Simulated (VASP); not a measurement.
Here is a VASP 6.6.1 calculation.

File INCAR:

```
  ALGO = Normal
  EDIFF = 1E-6
  ENCUT = 520
  GGA = PS
  ISIF = 2
  ISMEAR = -1
  LASPH = T
  LCHARG = T
  LELF = T
  LREAL = F
  LVHAR = T
  LWAVE = F
  NBANDS = 13
  NELM = 60
  PREC = Accurate
  SIGMA = 0.05
```

Contents of KPOINTS:

```
k-points
0
Gamma
  11 11 10
```

Contents of POSCAR:

```
Mo
1.0
    2.9519458011     -0.0000858801     -0.9166287148
   -1.4751434260      2.2021546370      0.4606343541
   -0.8272049915     -0.0023875310      2.5383275671
Mo
1
Direct
    0.0000000000      0.0000000000      0.5000000000
```

Potentials or basis: VASP PAW PBE potentials, release 64 (Mo_sv).

Command:

```sh
$ cat potpaw_PBE.64/Mo_sv/POTCAR > POTCAR
$ mpirun -np 1 vasp_std > vasp.out
```

(1) Predict the pressure.

(2) What does it give for the band gap on the k mesh?

## Answers

(1) 10.6 GPa.

(2) zero (bands 7 and 8 overlap by 5.20 eV).

Caveat: the cell stands under pressure; the PAW data sets were made with another functional, which shifts forces and pressure a little.

Timing: the PBEsol single point behind this took 18 s on one MPI rank of Intel Xeon Platinum 8559C (Emerald Rapids). The host was shared with other jobs, which can slow a run.
